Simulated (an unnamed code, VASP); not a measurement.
## One calculation of Ir2Rh3, two programs

INCAR

```
  ALGO = Fast
  EDIFF = 1E-6
  ENCUT = 520
  GGA = PE
  ISIF = 2
  ISMEAR = 0
  ISPIN = 2
  LASPH = True
  LCHARG = False
  LMAXMIX = 4
  LORBIT = 11
  LREAL = False
  LWAVE = False
  MAGMOM = 1 1 1 1 1 1 1 1 1 1
  NBANDS = 78
  NELM = 150
  PREC = Accurate
  SIGMA = 0.1
```

Contents of KPOINTS:

```
k-points
0
Gamma
  6 6 1
```

File POSCAR:

```
Ir2Rh3
1.0
    2.7523025950      0.0000000000      0.0000000000
   -1.3761512975      2.3835639662      0.0000000000
    0.0000000000      0.0000000000     21.8406080878
Ir Rh
4 6
Direct
    0.3333333333      0.6666666667      0.9493174876
    0.3333333333      0.6666666667      0.1509908034
    0.6666666667      0.3333333333      0.8490091966
    0.6666666667      0.3333333333      0.0506825124
    0.3333333333      0.6666666667      0.7488995298
    0.3333333333      0.6666666667      0.3512696981
    0.3333333333      0.6666666667      0.5496041939
    0.6666666667      0.3333333333      0.2511004702
    0.6666666667      0.3333333333      0.4503958061
    0.6666666667      0.3333333333      0.6487303019
```

Input for the unnamed code:

```yaml
crystal:
  lattice:
    - [2.752302595, 0.0, 0.0]
    - [-1.3761512975, 2.3835639662, 0.0]
    - [0.0, 0.0, 21.8406080878]
  atoms:
    - { symbol: Ir, position: [0.3333333333, 0.6666666667, 0.9493174876], spin: 1.0 }
    - { symbol: Ir, position: [0.3333333333, 0.6666666667, 0.1509908034], spin: 1.0 }
    - { symbol: Ir, position: [0.6666666667, 0.3333333333, 0.8490091966], spin: 1.0 }
    - { symbol: Ir, position: [0.6666666667, 0.3333333333, 0.0506825124], spin: 1.0 }
    - { symbol: Rh, position: [0.3333333333, 0.6666666667, 0.7488995298], spin: 1.0 }
    - { symbol: Rh, position: [0.3333333333, 0.6666666667, 0.3512696981], spin: 1.0 }
    - { symbol: Rh, position: [0.3333333333, 0.6666666667, 0.5496041939], spin: 1.0 }
    - { symbol: Rh, position: [0.6666666667, 0.3333333333, 0.2511004702], spin: 1.0 }
    - { symbol: Rh, position: [0.6666666667, 0.3333333333, 0.4503958061], spin: 1.0 }
    - { symbol: Rh, position: [0.6666666667, 0.3333333333, 0.6487303019], spin: 1.0 }
basis:
  ecutwfc: 420
kpoints:
  mp_grid: { grid: [6, 6, 1] }
hamiltonian:
  xc: pbe
scf:
  occupations: { method: gaussian, width: 0.1 }
  lower_state_search: "off"
output:
  forces: true
  stress: true
  eigenvalues: true
  populations: true
magnetization:
  spin_polarized: true
```

Alike in both runs: task single point; functional PBE; k mesh 6 × 6 × 1; occupations gaussian, width 0.1 eV; collinear spin.

|  | VASP | unnamed code |
| --- | --- | --- |
| version | VASP 6.6.1 | unnamed code |
| potentials or method | VASP PAW PBE potentials, release 64 (Ir, Rh_pv) | scalar-relativistic, plane waves, PAW |
| plane-wave cutoff (eV) | 520 | 420 |
| valence electrons in the cell | 126 | 170 |

|  | VASP | unnamed code | unnamed code less VASP |
| --- | --- | --- | --- |
| gap on the k mesh at the Fermi level (eV) | none | none | - |
| pressure (GPa) | 0.2 | 0.0 | -0.25 |
| rms of the force components (eV/Å) | 0.007 | 0.001 | -0.0058 |
| net moment per atom (μB) | 0.00 | 0.00 | -0.003 |

Atom by atom the forces differ by 0.008 eV/Å (rms over components). A gap of «none» marks a metal or a gap that the smearing closes. The functional is the same, so the differences come from potentials, cutoffs and numerics. VASP's potentials hold 126 valence electrons a cell and the unnamed code's 170, so a difference there can come from the potentials and not from the codes. The unnamed code's warnings: seeded moment not kept.

The k mesh is coarse, so the values compare programs but aren't converged. Spin-orbit coupling is off throughout.

Run times:

- unnamed code: 4.5 s of wall time on 4 threads of an Intel Xeon 6975P-C (Granite Rapids), started by `dft run input.yaml --threads 4 --pin off --max-ram 8192MiB --backend cpu --events-out ev --progress --plain --runs-dir out`.

Each time is that of a single run on a host shared with other jobs, which can slow it. A time includes anything else that the run computed. The unnamed code was a development build.
